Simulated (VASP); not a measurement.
# BN (P6_3mc) in VASP: further runs

BN is run at these levels: PBEsol; tasks: single point.

Everything below comes from runs of VASP 6.6.1. Logs are shortened: lines on timing, memory, paths and dates and some standing lists are left out, and cuts for length are marked.

## 1. The cell of the first run

Symmetry: P6_3mc, No. 186, hexagonal system. Conventional cell: a = 2.542 Å, b = 2.542 Å, c = 4.161 Å, α = 90.00°, β = 90.00°, γ = 120.00°. Within 2.1 Å of B (site symmetry 3m) lie 4 N at 1.56 Å. N (site symmetry 3m) has 4 B at 1.56 Å within 2.1 Å.

## 2. Single point, PBEsol, non-collinear spin, zero start, spin-orbit coupling

INCAR reads:

```
SYSTEM = BN
PREC = Accurate
ENCUT = 600
EDIFF = 1E-6
ISMEAR = 0
SIGMA = 0.01
LREAL = .FALSE.
LASPH = .TRUE.
NELM = 200
ALGO = Normal
ISIF = 2
LWAVE = .FALSE.
LCHARG = .TRUE.
MAGMOM = 0 0 0 0 0 0 0 0 0 0 0 0
LORBIT = 11
LSORBIT = .TRUE.
GGA_COMPAT = .FALSE.
LORBMOM = .TRUE.
GGA = PS
LVHAR = .TRUE.
NBANDS = 30
```

KPOINTS reads:

```
regular mesh
0
G
  9 9 6
  0 0 0
```

POSCAR reads:

```
BN
1.0
    2.5420668336      0.0000000000      0.0000000000
   -1.2710334168      2.2014944560      0.0000000000
    0.0000000000      0.0000000000      4.1606277790
B N
2 2
Direct
    0.3333333333      0.6666666667     -0.0003399502
    0.6666666667      0.3333333333      0.4996600498
    0.3333333333      0.6666666667      0.3743399502
    0.6666666667      0.3333333333      0.8743399502
```

Potentials or basis: VASP PAW PBE potentials, release 64 (B, N).

Launch:

```sh
$ cat potpaw_PBE.64/B/POTCAR potpaw_PBE.64/N/POTCAR > POTCAR
$ mpirun -np 1 vasp_ncl > vasp.out
```

OUTCAR:

```text
SYSTEM = BN
   PREC = Accurate
   ENCUT = 600
   EDIFF = 1E-6
   ISMEAR = 0
   LREAL = .FALSE.
   LASPH = .TRUE.
   NELM = 200
   ISIF = 2
   LORBIT = 11
   LSORBIT = .TRUE.
   GGA = PS

 ion  position               nearest neighbor table
   1  0.333  0.667  1.000-   4 1.56   4 1.56   4 1.56   3 1.56
   2  0.667  0.333  0.500-   3 1.56   3 1.56   3 1.56   4 1.56
   3  0.333  0.667  0.374-   2 1.56   2 1.56   2 1.56   1 1.56
   4  0.667  0.333  0.874-   1 1.56   1 1.56   1 1.56   2 1.56

  LATTYP: Found a hexagonal cell.
 ALAT       =     2.5420668336
 C/A-ratio  =     1.6367106183

  Lattice vectors:

 A1 = (   2.5420668336,   0.0000000000,   0.0000000000)
 A2 = (  -1.2710334168,   2.2014944560,   0.0000000000)
 A3 = (   0.0000000000,   0.0000000000,   4.1606277790)

Analysis of symmetry for initial positions (statically):
=====================================================================
 Subroutine PRICEL returns:
 Original cell was already a primitive cell.

 Routine SETGRP: Setting up the symmetry group for a
 hexagonal supercell.

 Subroutine GETGRP returns: Found 12 space group operations
 (whereof  6 operations were pure point group operations)
 out of a pool of 24 trial point group operations.

The static configuration has the point symmetry C_3v.
 The point group associated with its full space group is C_6v.

Analysis of symmetry for dynamics (positions and initial velocities):
=====================================================================
 Subroutine PRICEL returns:
 Original cell was already a primitive cell.

 Routine SETGRP: Setting up the symmetry group for a
 hexagonal supercell.

 Subroutine GETGRP returns: Found 12 space group operations
 (whereof  6 operations were pure point group operations)
 out of a pool of 24 trial point group operations.

The dynamic configuration has the point symmetry C_3v.
 The point group associated with its full space group is C_6v.

Analysis of structural, dynamic, and magnetic symmetry:
=====================================================================
 Subroutine PRICEL returns:
 Original cell was already a primitive cell.

 Routine SETGRP: Setting up the symmetry group for a
 hexagonal supercell.

 Subroutine GETGRP returns: Found 12 space group operations
 (whereof  6 operations were pure point group operations)
 out of a pool of 24 trial point group operations.

The overall configuration has the point symmetry C_3v.
 The point group associated with its full space group is C_6v.

 Subroutine INISYM returns: Found 12 space group operations
 (whereof  6 operations are pure point group operations),
 and found     1 'primitive' translations

----------------------------------------------------------------------------------------

                                     Primitive cell

  volume of cell :      23.2843

  direct lattice vectors                    reciprocal lattice vectors
     2.542066834  0.000000000  0.000000000     0.393380688  0.227118446  0.000000000
    -1.271033417  2.201494456  0.000000000     0.000000000  0.454236892  0.000000000
     0.000000000  0.000000000  4.160627779     0.000000000  0.000000000  0.240348345

  length of vectors
     2.542066834  2.542066834  4.160627779     0.454236892  0.454236892  0.240348345

  position of ions in fractional coordinates (direct lattice)
     0.333333333  0.666666667  0.999660050
     0.666666667  0.333333333  0.499660050
     0.333333333  0.666666667  0.374339950
     0.666666667  0.333333333  0.874339950

  ion indices of the primitive-cell ions
   primitive index   ion index
                 1           1
                 2           2
                 3           3
                 4           4

----------------------------------------------------------------------------------------

 KPOINTS: regular mesh

Automatic generation of k-mesh.
 Grid dimensions read from file:
 generate k-points for:    9    9    6

 Generating k-lattice:

[... 105 lines left out ...]

 Free energy of the ion-electron system (eV)
  ---------------------------------------------------
  ext. energy  EPLUGINS =         0.00000000
  ---------------------------------------------------
  free energy    TOTEN  =       -36.62422556 eV

  energy without entropy =      -36.62422556  energy(sigma->0) =      -36.62422556

 E-fermi :   7.8669     XC(G=0): -13.0773

 val. band max:        7.7017774048   @ k =   0.0000   0.0000   0.0000
 cond. band min:      12.6770790960   @ k =   0.3333   0.3333   0.0000
 fundamental gap:      4.9753016912
 Fermi energy:         7.8669358188

 k-point     1 :       0.0000    0.0000    0.0000
  band No.  band energies     occupation
      1     -12.8969      1.00000
      2     -12.8969      1.00000
      3      -8.5285      1.00000
      4      -8.5285      1.00000
      5      -3.4221      1.00000
      6      -3.4221      1.00000
[... 733 lines left out ...]
     27      20.2880      0.00000
     28      20.2888      0.00000

 [... further k-points ...]

 [bands above 28 left out]

------------------------ aborting loop because EDIFF is reached ----------------------------------------

  FORCE on cell =-STRESS in cart. coord.  units (eV):
  Direction    XX          YY          ZZ          XY          YZ          ZX
  --------------------------------------------------------------------------------------
  -------------------------------------------------------------------------------------
  Total        0.0809152      0.0809152      1.6442316      0.0000000      0.0000000      0.0000000
  in kB        5.5677202      5.5677202    113.1384297      0.0000000      0.0000000      0.0000000
  external PRESSURE =      41.4246233 kB  Pullay stress =       0.0000000 kB

 VOLUME and BASIS-vectors are now :
 -----------------------------------------------------------------------------
  energy-cutoff  :      600.00
  volume of cell :       23.28
      direct lattice vectors                 reciprocal lattice vectors
     2.542066834  0.000000000  0.000000000     0.393380688  0.227118446  0.000000000
    -1.271033417  2.201494456  0.000000000     0.000000000  0.454236892  0.000000000
     0.000000000  0.000000000  4.160627779     0.000000000  0.000000000  0.240348345

 POSITION                                       TOTAL-FORCE (eV/Angst)
 -----------------------------------------------------------------------------------
     -0.00000      1.46766      4.15921        -0.000000     -0.000000      0.000181
      1.27103      0.73383      2.07890         0.000000     -0.000000      0.000181
     -0.00000      1.46766      1.55749         0.000000     -0.000000     -0.000181
      1.27103      0.73383      3.63780        -0.000000      0.000000     -0.000181
 -----------------------------------------------------------------------------------
    total drift:                               -0.000000      0.000000     -0.000124

  FREE ENERGIE OF THE ION-ELECTRON SYSTEM (eV)
  ---------------------------------------------------
  free  energy   TOTEN  =       -36.6242255556 eV

  energy  without entropy=      -36.6242255556  energy(sigma->0) =      -36.62422556

 orbital moment (x)

 # of ion     p       tot
 --------------------------------
  1        -0.000  -0.000
  2        -0.000  -0.000
  3         0.000   0.000
  4         0.000   0.000
 --------------------------------
           -0.000  -0.000

 orbital moment (y)

 # of ion     p       tot
 --------------------------------
  1        -0.000  -0.000
  2         0.000   0.000
  3        -0.000  -0.000
  4         0.000   0.000
 --------------------------------
            0.000   0.000

 orbital moment (z)

 # of ion     p       tot
 --------------------------------
  1        -0.000  -0.000
  2         0.000   0.000
  3        -0.000  -0.000
  4         0.000   0.000
 --------------------------------
           -0.000  -0.000

 Spin-Orbit-Coupling matrix elements

 Ion:    1  E_soc:     -0.0000028
 l=   1
     0.0000000    -0.0000005    -0.0000005
    -0.0000005     0.0000000    -0.0000005
    -0.0000005    -0.0000005     0.0000000
 l=   2
     0.0000000     0.0000000     0.0000000     0.0000000     0.0000000
     0.0000000     0.0000000     0.0000000     0.0000000     0.0000000
     0.0000000     0.0000000     0.0000000     0.0000000     0.0000000
     0.0000000     0.0000000     0.0000000     0.0000000     0.0000000
     0.0000000     0.0000000     0.0000000     0.0000000     0.0000000
 l=   3
     0.0000000     0.0000000     0.0000000     0.0000000     0.0000000     0.0000000     0.0000000
     0.0000000     0.0000000     0.0000000     0.0000000     0.0000000     0.0000000     0.0000000
     0.0000000     0.0000000     0.0000000     0.0000000     0.0000000     0.0000000     0.0000000
     0.0000000     0.0000000     0.0000000     0.0000000     0.0000000     0.0000000     0.0000000
[... 49 lines left out ...]
 l=   2
     0.0000000     0.0000000     0.0000000     0.0000000     0.0000000
     0.0000000     0.0000000     0.0000000     0.0000000     0.0000000
     0.0000000     0.0000000     0.0000000     0.0000000     0.0000000
     0.0000000     0.0000000     0.0000000     0.0000000     0.0000000
     0.0000000     0.0000000     0.0000000     0.0000000     0.0000000
 l=   3
     0.0000000     0.0000000     0.0000000     0.0000000     0.0000000     0.0000000     0.0000000
     0.0000000     0.0000000     0.0000000     0.0000000     0.0000000     0.0000000     0.0000000
     0.0000000     0.0000000     0.0000000     0.0000000     0.0000000     0.0000000     0.0000000
     0.0000000     0.0000000     0.0000000     0.0000000     0.0000000     0.0000000     0.0000000
     0.0000000     0.0000000     0.0000000     0.0000000     0.0000000     0.0000000     0.0000000
     0.0000000     0.0000000     0.0000000     0.0000000     0.0000000     0.0000000     0.0000000
     0.0000000     0.0000000     0.0000000     0.0000000     0.0000000     0.0000000     0.0000000

 total charge

# of ion       s       p       d       tot
------------------------------------------
    1        0.680   1.378   0.000   2.058
    2        0.680   1.378   0.000   2.058
    3        1.208   2.758   0.000   3.966
    4        1.208   2.758   0.000   3.966
--------------------------------------------------
tot          3.775   8.273   0.000  12.048

 magnetization (x)

# of ion       s       p       d       tot
------------------------------------------
    1       -0.000   0.000   0.000   0.000
    2        0.000  -0.000   0.000   0.000
    3        0.000   0.000   0.000   0.000
    4        0.000   0.000   0.000   0.000
--------------------------------------------------
tot          0.000   0.000   0.000   0.000

 magnetization (y)

# of ion       s       p       d       tot
------------------------------------------
    1        0.000   0.000   0.000   0.000
    2        0.000   0.000   0.000   0.000
    3        0.000   0.000   0.000   0.000
    4        0.000   0.000   0.000   0.000
--------------------------------------------------
tot          0.000   0.000   0.000   0.000

 magnetization (z)

# of ion       s       p       d       tot
------------------------------------------
    1       -0.000   0.000   0.000  -0.000
    2       -0.000   0.000   0.000  -0.000
    3       -0.000   0.000   0.000   0.000
    4        0.000   0.000   0.000   0.000
--------------------------------------------------
tot         -0.000   0.000   0.000  -0.000
```

Run time: 1.9 min. Hardware: 1 thread of Intel Xeon 8481C, shared host; peak memory 0.24 GiB.

What came out:

```
Free energy                                           : -36.6242 eV
Pressure                                              : 4.1 GPa
Net moment                                            : 0.00 μB per cell
Valence electrons inside the program's atomic spheres : B 2.06; N 3.97
```

Stress tensor (GPa, compression positive):
```
 0.56  0.00  0.00
 0.00  0.56  0.00
 0.00  0.00 11.31
```

Moments on the atoms (μB; x, y, z):
```
B   0.00 0.00 0.00
B   0.00 0.00 0.00
N   0.00 0.00 0.00
N   0.00 0.00 0.00
```

Caveat: the stress differs along the axes, from 1 to 11 GPa; the PAW data sets were made with another functional, which shifts forces and pressure a little.

## 3. Single point, PBEsol, non-collinear spin, zero start, spin-orbit coupling

INCAR reads:

```
ALGO = Normal
EDIFF = 1E-6
ENCUT = 600
GGA = PS
GGA_COMPAT = F
ISIF = 2
ISMEAR = 0
LASPH = T
LCHARG = F
LORBIT = 11
LORBMOM = T
LREAL = F
LSORBIT = T
LWAVE = F
MAGMOM = 0 0 0 0 0 0 0 0 0 0 0 0
NBANDS = 30
NELM = 200
PREC = Accurate
SIGMA = 0.01
```

KPOINTS reads:

```
k-points
0
Gamma
  9 9 6
```

POSCAR is that of step 2.

Potentials or basis: VASP PAW PBE potentials, release 64 (B, N).

Launch:

```sh
$ cat potpaw_PBE.64/B/POTCAR potpaw_PBE.64/N/POTCAR > POTCAR
$ mpirun -np 1 vasp_ncl > vasp.out
```

Run time: 1.7 min. Hardware: 1 thread of Intel Xeon 8481C, shared host; peak memory 0.25 GiB.

It converged, with:

```
Free energy                                           : -36.6242 eV
Pressure                                              : 4.1 GPa
Net moment                                            : 0.00 μB per cell
Valence electrons inside the program's atomic spheres : B 2.06; N 3.97
```

Stress tensor (GPa, compression positive):
```
 0.56  0.00  0.00
 0.00  0.56  0.00
 0.00  0.00 11.31
```

Moments on the atoms (μB; x, y, z):
```
B   0.00 0.00 0.00
B   0.00 0.00 0.00
N   0.00 0.00 0.00
N   0.00 0.00 0.00
```

Caveat: the stress differs along the axes, from 1 to 11 GPa; the PAW data sets were made with another functional, which shifts forces and pressure a little.
